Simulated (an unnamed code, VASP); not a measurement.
Two plane-wave programs on NaHfO

```
CELL_PARAMETERS angstrom
3.53606 0.00000 0.00000
-1.76803 3.06232 0.00000
0.00000 0.00000 12.52579
ATOMIC_POSITIONS crystal
Na 0.00000 0.00000 0.50000
Na 0.00000 0.00000 0.00000
Hf 0.33333 0.66667 0.25000
Hf 0.66667 0.33333 0.75000
O 0.33333 0.66667 0.75000
O 0.66667 0.33333 0.25000
```

Change from the starting cell: species swapped into the DyZnGa type (P6_3/mmc, No. 194).

Alike in both runs: functional PBE; k mesh 12 × 12 × 6; occupations gaussian, width 0.1 eV; no spin polarisation.

The unnamed code relaxed the structure, and its values are those at the end. VASP's run is a single point on that final structure, the one shown.

|  | VASP | unnamed code |
| --- | --- | --- |
| version | VASP 6.6.1 | unnamed code |
| potentials or method | VASP PAW PBE potentials, release 64 (Na_pv, Hf_pv, O) | scalar-relativistic, plane waves, PAW |
| plane-wave cutoff (eV) | 520 | 420 |
| valence electrons in the cell | 46 | 82 |

The unnamed code gave:

| Quantity | Value |
| --- | --- |
| gap on the k mesh at the Fermi level (eV) | none |
| pressure (GPa) | 0.0 |

Problem. What did VASP give for the same quantities?

Solution. gap on the k mesh at the Fermi level (eV): none; pressure (GPa): -0.6.

A gap of «none» marks a metal or a gap that the smearing closes. VASP's potentials hold 46 valence electrons a cell and the unnamed code's 82, so a difference there can come from the potentials and not from the codes.

Spin-orbit coupling is off throughout.

Cost of the runs:

- unnamed code: 6.1 min of wall time on 1 thread of an Intel Xeon Gold 6455B (Sapphire Rapids), started by `dft run input.yaml --threads 1 --pin off --max-ram 2560MiB --backend cpu --events-out ev --progress --plain --runs-dir out`.

Each time is that of a single run on a host shared with other jobs, which can slow it. The unnamed code's time covers its whole relaxation, of 27 steps. The unnamed code was a development build.
